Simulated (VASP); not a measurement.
# Li2Be2C (P4_2/mmc) in VASP: notebook

The runs below take Li2Be2C through single point, relaxation of cell and atoms, with PBE.

All numbers are computed with VASP 6.6.1; they aren't measurements. Logs are shortened: lines on timing, memory, paths and dates and some standing lists are left out, and cuts for length are marked.

## Step 1: The cell of the first run

It takes space group P4_2/mmc (No. 131, tetragonal). The conventional cell has a = 4.999 Å, b = 4.999 Å, c = 4.457 Å, α = 90.00°, β = 90.00°, γ = 90.00°. Li (site symmetry m2m) has 1 Li at 1.85 Å and 4 Be at 2.18 to 2.23 Å within 2.5 Å. Be (site symmetry m2m) has 1 Be at 1.97 Å and 4 Li at 2.18 to 2.23 Å within 2.6 Å. Within 3.0 Å of C (site symmetry -4m2) lie 2 C at 2.23 Å and 8 Li at 2.89 Å and 8 Be at 2.91 Å.

The cell was generated, and may not be a known phase.

## Step 2: Single point, PBE

INCAR

```
ALGO = Normal
EDIFF = 1E-6
ENCUT = 520
GGA = PE
ISIF = 2
ISMEAR = 0
LASPH = True
LCHARG = False
LREAL = False
LWAVE = False
NBANDS = 25
NELM = 60
PREC = Accurate
SIGMA = 0.1
```

KPOINTS

```
k-points
0
Gamma
  6 6 4
```

POSCAR

```
Li2Be2C
1.0
    4.9991864508      0.0000000000      0.0000000000
    0.0000000000      4.9991864508      0.0000000000
    0.0000000000      0.0000000000      4.4573742830
Li Be C
4 4 2
Direct
    0.5000000000      0.1853509669      0.0000000000
    0.1853509669      0.5000000000      0.5000000000
    0.5000000000      0.8146490331      0.0000000000
    0.8146490331      0.5000000000      0.5000000000
    0.1967122770      0.5000000000      0.0000000000
    0.5000000000      0.8032877230      0.5000000000
    0.8032877230      0.5000000000      0.0000000000
    0.5000000000      0.1967122770      0.5000000000
    0.0000000000      0.0000000000      0.7500000000
    0.0000000000      0.0000000000      0.2500000000
```

Potentials or basis: VASP PAW PBE potentials, release 64 (Li_sv, Be, C).

On the command line:

```console
$ cat potpaw_PBE.64/Li_sv/POTCAR potpaw_PBE.64/Be/POTCAR potpaw_PBE.64/C/POTCAR > POTCAR
$ mpirun -np 1 vasp_std > vasp.out
```

OUTCAR:

```text
EDIFF = 1E-6
   ENCUT = 520
   GGA = PE
   ISIF = 2
   ISMEAR = 0
   LASPH = True
   LREAL = False
   NELM = 60
   PREC = Accurate

 ion  position               nearest neighbor table
   1  0.500  0.185  0.000-   3 1.85   5 2.18   7 2.18   8 2.23   8 2.23
   2  0.185  0.500  0.500-   4 1.85   6 2.18   8 2.18   5 2.23   5 2.23
   3  0.500  0.815  0.000-   1 1.85   5 2.18   7 2.18   6 2.23   6 2.23
   4  0.815  0.500  0.500-   2 1.85   6 2.18   8 2.18   7 2.23   7 2.23
   5  0.197  0.500  0.000-   7 1.97   3 2.18   1 2.18   2 2.23   2 2.23
   6  0.500  0.803  0.500-   8 1.97   4 2.18   2 2.18   3 2.23   3 2.23
   7  0.803  0.500  0.000-   5 1.97   3 2.18   1 2.18   4 2.23   4 2.23
   8  0.500  0.197  0.500-   6 1.97   4 2.18   2 2.18   1 2.23   1 2.23
   9  0.000  0.000  0.750-
  10  0.000  0.000  0.250-

  LATTYP: Found a simple tetragonal cell.
 ALAT       =     4.9991864508
 C/A-ratio  =     0.8916199319

  Lattice vectors:

 A1 = (   4.9991864508,   0.0000000000,   0.0000000000)
 A2 = (   0.0000000000,   4.9991864508,   0.0000000000)
 A3 = (   0.0000000000,   0.0000000000,   4.4573742830)

Analysis of symmetry for initial positions (statically):
=====================================================================
 Subroutine PRICEL returns:
 Original cell was already a primitive cell.

 Routine SETGRP: Setting up the symmetry group for a
 simple tetragonal supercell.

 Subroutine GETGRP returns: Found 16 space group operations
 (whereof  8 operations were pure point group operations)
 out of a pool of 16 trial point group operations.

The static configuration has the point symmetry D_2h.
 The point group associated with its full space group is D_4h.

Analysis of symmetry for dynamics (positions and initial velocities):
=====================================================================
 Subroutine PRICEL returns:
 Original cell was already a primitive cell.

 Routine SETGRP: Setting up the symmetry group for a
 simple tetragonal supercell.

 Subroutine GETGRP returns: Found 16 space group operations
 (whereof  8 operations were pure point group operations)
 out of a pool of 16 trial point group operations.

The dynamic configuration has the point symmetry D_2h.
 The point group associated with its full space group is D_4h.

 Subroutine INISYM returns: Found 16 space group operations
 (whereof  8 operations are pure point group operations),
 and found     1 'primitive' translations

----------------------------------------------------------------------------------------

                                     Primitive cell

  volume of cell :     111.3981

  direct lattice vectors                    reciprocal lattice vectors
     4.999186451  0.000000000  0.000000000     0.200032547  0.000000000  0.000000000
     0.000000000  4.999186451  0.000000000     0.000000000  0.200032547  0.000000000
     0.000000000  0.000000000  4.457374283     0.000000000  0.000000000  0.224347326

  length of vectors
     4.999186451  4.999186451  4.457374283     0.200032547  0.200032547  0.224347326

  position of ions in fractional coordinates (direct lattice)
     0.500000000  0.185350967  0.000000000
     0.185350967  0.500000000  0.500000000
     0.500000000  0.814649033  0.000000000
     0.814649033  0.500000000  0.500000000
     0.196712277  0.500000000  0.000000000
     0.500000000  0.803287723  0.500000000
     0.803287723  0.500000000  0.000000000
     0.500000000  0.196712277  0.500000000
     0.000000000  0.000000000  0.750000000
     0.000000000  0.000000000  0.250000000

  ion indices of the primitive-cell ions
   primitive index   ion index
                 1           1
                 2           2
                 3           3
                 4           4
                 5           5
                 6           6
                 7           7
                 8           8
                 9           9
                10          10

----------------------------------------------------------------------------------------

 KPOINTS: k-points

Automatic generation of k-mesh.
 Grid dimensions read from file:
 generate k-points for:    6    6    4

 Generating k-lattice:

  Cartesian coordinates                     Fractional coordinates (reciprocal lattice)
     0.033338758  0.000000000  0.000000000     0.166666667  0.000000000  0.000000000
     0.000000000  0.033338758  0.000000000     0.000000000  0.166666667  0.000000000
     0.000000000  0.000000000  0.056086831     0.000000000  0.000000000  0.250000000

  Length of vectors
     0.033338758  0.033338758  0.056086831

  Shift w.r.t. Gamma in fractional coordinates (k-lattice)
     0.000000000  0.000000000  0.000000000

 Subroutine IBZKPT returns following result:
 ===========================================

 Found     30 irreducible k-points:

 Following reciprocal coordinates:
            Coordinates               Weight
  0.000000  0.000000  0.000000      1.000000
  0.166667  0.000000  0.000000      4.000000
  0.333333  0.000000  0.000000      4.000000
  0.500000  0.000000  0.000000      2.000000
  0.166667  0.166667  0.000000      4.000000
  0.333333  0.166667  0.000000      8.000000
[... 16 lines left out ...]
  0.333333  0.000000  0.500000      4.000000
  0.500000  0.000000  0.500000      2.000000
 [... further k-points ...]
   k-points           NKPTS =     30   k-points in BZ     NKDIM =     30   number of bands    NBANDS=     25
   number of dos      NEDOS =    301   number of ions     NIONS =     10
   total plane-waves  NPLWV =  57600
   dimension x,y,z NGX =    40 NGY =   40 NGZ =   36
   dimension x,y,z NGXF=    80 NGYF=   80 NGZF=   72
   ions per type =               4   4   2
   NGX,Y,Z   is equivalent  to a cutoff of  13.30, 13.30, 13.43 a.u.
   NGXF,Y,Z  is equivalent  to a cutoff of  26.60, 26.60, 26.85 a.u.
 SYSTEM =  unknown system
   PREC   = accura    normal or accurate (medium, high low for compatibility)
   ISTART =      0    job   : 0-new  1-cont  2-samecut
   ICHARG =      2    charge: 1-file 2-atom 10-const
   ISPIN  =      1    spin polarized calculation?
   LNONCOLLINEAR =      F non collinear calculations
   LSORBIT =      F    spin-orbit coupling
   LASPH  =      T    aspherical Exc in radial PAW
   ENCUT  =  520.0 eV  38.22 Ry    6.18 a.u.   9.30  9.30  8.29*2*pi/ulx,y,z
   NELM   =     60;   NELMIN=  2; NELMDL= -5     # of ELM steps
   EDIFF  = 0.1E-05   stopping-criterion for ELM
   LREAL  =      F    real-space projection
   EDIFFG = 0.1E-04   stopping-criterion for IOM
   NSW    =      0    number of steps for IOM
   IBRION =     -1    ionic relax: 0-MD 1-quasi-New 2-CG
   NFREE  =      0    steps in history (QN), initial steepest desc. (CG)
   ISIF   =      2    stress and relaxation
   ISYM   =      2    0-nonsym 1-usesym 2-fastsym
   POTIM  = 0.5000    time-step for ionic-motion
   TEBEG  =    0.0;   TEEND  =   0.0 temperature during run
   PSTRESS=    0.0 pullay stress
   NELECT =      28.0000    total number of electrons
   NUPDOWN=      -1.0000    fix difference up-down
   EMIN   =  10.00;   EMAX   =-10.00  energy-range for DOS
   EFERMI =   0.00;   METHOD = LEGACY
   ISMEAR =     0;   SIGMA  =   0.10  broadening in eV -4-tet -1-fermi 0-gaus
   EFERMI_NEDOS =   21; number of points for ismear=-14 and -15
   IALGO  =     38    algorithm
   IMIX   =      4    mixing-type and parameters
     AMIX     =   0.40;   BMIX     =  1.00
     AMIX_MAG =   1.60;   BMIX_MAG =  1.00
  volume/ion in A,a.u.               =      11.14        75.18
  Fermi-wavevector in a.u.,A,eV,Ry     =   1.033162  1.952392 14.523170  1.067423
  Thomas-Fermi vector in A             =   2.167395
   LORBIT       =      0    0 simple, 1 ext, 2 COOP (PROOUT), +10 PAW based schemes
   GGA     = PE    functional components
   LHFCALC =     F    Hartree Fock is set to
   AEXX    =    0.0000 exact exchange contribution
   IVDW    =     0    specifies the selected vdW correction
   LEPSILON=     F    determine dielectric tensor
   LRPA    =     F    only Hartree local field effects (RPA)
 non-spin polarized calculation
 Gauss-broadening in eV      SIGMA  =   0.10
  energy-cutoff  :      520.00
  volume of cell :      111.40
 maximum number of plane-waves:      3053
 NGX is ok and might be reduce to    40

 number of electron      28.0000028 magnetization

 Free energy of the ion-electron system (eV)
  ---------------------------------------------------
  ext. energy  EPLUGINS =         0.00000000
  ---------------------------------------------------
  free energy    TOTEN  =       -24.80217825 eV

  energy without entropy =      -24.79358381  energy(sigma->0) =      -24.79788103

 E-fermi :   3.3781     XC(G=0):  -9.3857

 val. band max:        3.2842166309   @ k =   0.5000   0.0000   0.5000
 cond. band min:       3.4109379840   @ k =   0.3333   0.0000   0.0000
 fundamental gap:      0.1267213531
 Fermi energy:         3.3781445873

 k-point     1 :       0.0000    0.0000    0.0000
  band No.  band energies     occupation
      1     -43.2676      2.00000
      2     -43.2568      2.00000
      3     -42.9746      2.00000
      4     -42.9746      2.00000
      5      -7.7684      2.00000
      6      -3.2033      2.00000
[... 17 lines left out ...]
     24       7.3333      0.00000
     25       9.5535      0.00000

 k-point     2 :       0.1667    0.0000    0.0000
  band No.  band energies     occupation
      1     -43.2666      2.00000
      2     -43.2572      2.00000
      3     -42.9752      2.00000
      4     -42.9745      2.00000
      5      -7.7448      2.00000
      6      -3.1605      2.00000
[... 17 lines left out ...]
     24       7.3678      0.00000
     25       9.5447      0.00000
[... 586 lines left out ...]
     24       7.9421      0.00000
     25       9.5339      0.00000

 k-point    24 :       0.5000    0.0000    0.5000
  band No.  band energies     occupation
      1     -43.2623      2.00000
      2     -43.2595      2.00000
      3     -42.9774      2.00000
      4     -42.9745      2.00000
      5      -6.2865      2.00000
      6      -6.1669      2.00000
[... 17 lines left out ...]
     24       8.2505      0.00000
     25       9.7179      0.00000

 [... further k-points ...]

------------------------ aborting loop because EDIFF is reached ----------------------------------------

  FORCE on cell =-STRESS in cart. coord.  units (eV):
  Direction    XX          YY          ZZ          XY          YZ          ZX
  --------------------------------------------------------------------------------------
  -------------------------------------------------------------------------------------
  Total       -0.0443505     -0.0443505      0.0281028      0.0000000      0.0000000      0.0000000
  in kB       -0.6378688     -0.6378688      0.4041867      0.0000000      0.0000000      0.0000000
  external PRESSURE =      -0.2905170 kB  Pullay stress =       0.0000000 kB

 VOLUME and BASIS-vectors are now :
 -----------------------------------------------------------------------------
  energy-cutoff  :      520.00
  volume of cell :      111.40
      direct lattice vectors                 reciprocal lattice vectors
     4.999186451  0.000000000  0.000000000     0.200032547  0.000000000  0.000000000
     0.000000000  4.999186451  0.000000000     0.000000000  0.200032547  0.000000000
     0.000000000  0.000000000  4.457374283     0.000000000  0.000000000  0.224347326

 POSITION                                       TOTAL-FORCE (eV/Angst)
 -----------------------------------------------------------------------------------
      2.49959      0.92660      0.00000        -0.000000     -0.018671     -0.000000
      0.92660      2.49959      2.22869        -0.018671      0.000000      0.000000
      2.49959      4.07258      0.00000        -0.000000      0.018671      0.000000
      4.07258      2.49959      2.22869         0.018671      0.000000      0.000000
      0.98340      2.49959      0.00000         0.006841      0.000000     -0.000000
      2.49959      4.01579      2.22869        -0.000000     -0.006841     -0.000000
      4.01579      2.49959      0.00000        -0.006841      0.000000      0.000000
      2.49959      0.98340      2.22869        -0.000000      0.006841      0.000000
      0.00000      0.00000      3.34303        -0.000000      0.000000      0.000000
      0.00000      0.00000      1.11434        -0.000000      0.000000      0.000000
 -----------------------------------------------------------------------------------
    total drift:                               -0.000000      0.000000     -0.000000

  FREE ENERGIE OF THE ION-ELECTRON SYSTEM (eV)
  ---------------------------------------------------
  free  energy   TOTEN  =       -24.8021782512 eV

  energy  without entropy=      -24.7935838116  energy(sigma->0) =      -24.79788103
```

It took 97 s on 1 thread of Intel Xeon Platinum 8259CL at 2.50GHz (Skylake/Cascade Lake), shared host; peak memory 0.26 GiB.

What came out:

```yaml
Free_energy: -24.8022 eV
Largest_force: 0.019 eV/Å
Band_gap_on_the_k_mesh: zero (bands 14 and 15 overlap by 2.13 eV)
```

Forces on the atoms (eV/Å):
```
Li   0.000 -0.019  0.000
Li  -0.019  0.000  0.000
Li   0.000  0.019  0.000
Li   0.019  0.000  0.000
Be   0.007  0.000  0.000
Be   0.000 -0.007  0.000
Be  -0.007  0.000  0.000
Be   0.000  0.007  0.000
C    0.000  0.000  0.000
C    0.000  0.000  0.000
```

Caveat: the cutoff is under 1.25 times the usual one of these potentials, so pressure, stress and relaxed cells hold a basis-set (Pulay) error.

## Step 3: Single point, PBE

This run uses another cell than the first one, of 11.22 Å³/atom.

INCAR

```
PREC     = Accurate       # precision mode
ENCUT    = 520            # plane-wave cutoff, eV
EDIFF    = 1E-7           # SCF threshold, eV
ISMEAR   = 0              # smearing method
SIGMA    = 0.1            # smearing width, eV
LREAL    = False          # projectors in reciprocal space
LASPH    = True           # aspherical terms in the spheres
NELM     = 100            # most SCF steps
ALGO     = Normal         # electronic algorithm
ISIF     = 2              # what is computed and relaxed
LWAVE    = False          # write WAVECAR
LCHARG   = True           # write CHGCAR
GGA      = PE             # functional
LELF     = True           # ELF
LVHAR    = True         
NBANDS   = 25             # bands
```

KPOINTS

```
regular mesh
0
Gamma
  8 8 8
```

POSCAR

```
Li2Be2C
1.0
    4.9966482308      0.0000000000      0.0000000000
    0.0000000000      4.9966482308      0.0000000000
    0.0000000000      0.0000000000      4.4922181428
Li Be C
4 4 2
Direct
    0.5000000000      0.1859145347      0.0000000000
    0.1859145347      0.5000000000      0.5000000000
    0.5000000000      0.8140854653      0.0000000000
    0.8140854653      0.5000000000      0.5000000000
    0.1964723454      0.5000000000      0.0000000000
    0.5000000000      0.8035276546      0.5000000000
    0.8035276546      0.5000000000      0.0000000000
    0.5000000000      0.1964723454      0.5000000000
    0.0000000000      0.0000000000      0.7500000000
    0.0000000000      0.0000000000      0.2500000000
```

Potentials or basis: VASP PAW PBE potentials, release 64 (Li_sv, Be, C).

On the command line:

```console
$ cat potpaw_PBE.64/Li_sv/POTCAR potpaw_PBE.64/Be/POTCAR potpaw_PBE.64/C/POTCAR > POTCAR
$ mpirun -np 1 vasp_std > vasp.out
```

It took 4.4 min on 1 thread of Intel Xeon Platinum 8259CL at 2.50GHz (Skylake/Cascade Lake), shared host; peak memory 0.33 GiB.

The run converged. Its results:

| Property | Result |
| --- | --- |
| Free energy | -24.6454 eV |
| Largest force | 0.010 eV/Å |
| Band gap on the k mesh | zero (bands 14 and 15 overlap by 2.06 eV) |

Forces on the atoms (eV/Å):
```
Li   0.000 -0.010  0.000
Li  -0.010  0.000  0.000
Li   0.000  0.010  0.000
Li   0.010  0.000  0.000
Be  -0.002  0.000  0.000
Be   0.000  0.002  0.000
Be   0.002  0.000  0.000
Be   0.000 -0.002  0.000
C    0.000  0.000  0.000
C    0.000  0.000  0.000
```

Levels at points of the mesh, in eV from the Fermi level:
```csv
k point,band 10,band 11,band 12,band 13,band 14,band 15,band 16,band 17,band 18,band 19
"(0.00, 0.00, 0.00)",-3.81,-2.40,-1.75,-1.54,0.59,0.59,1.39,1.42,1.42,1.46
"(0.50, 0.00, 0.00)",-3.19,-2.93,-2.40,-0.73,0.09,0.47,0.88,0.94,1.72,2.12
"(0.50, 0.50, 0.00)",-3.61,-1.43,-1.43,-0.51,0.52,0.68,0.68,1.30,1.92,1.92
"(0.00, 0.00, 0.50)",-2.33,-2.31,-2.31,-1.43,-1.43,1.03,1.03,1.69,1.69,1.86
"(0.50, 0.00, 0.50)",-2.14,-1.80,-1.73,-1.20,-0.42,-0.04,1.25,1.54,1.65,1.67
"(0.50, 0.50, 0.50)",-3.82,-2.92,-2.92,1.39,1.39,1.68,1.68,2.28,2.28,2.61
```

Caveat: the cutoff is under 1.25 times the usual one of these potentials, so pressure, stress and relaxed cells hold a basis-set (Pulay) error.

(Part 1 of 2 ends here.)

The gap in the log of VASP goes by the Fermi energy; the results here count the filled bands.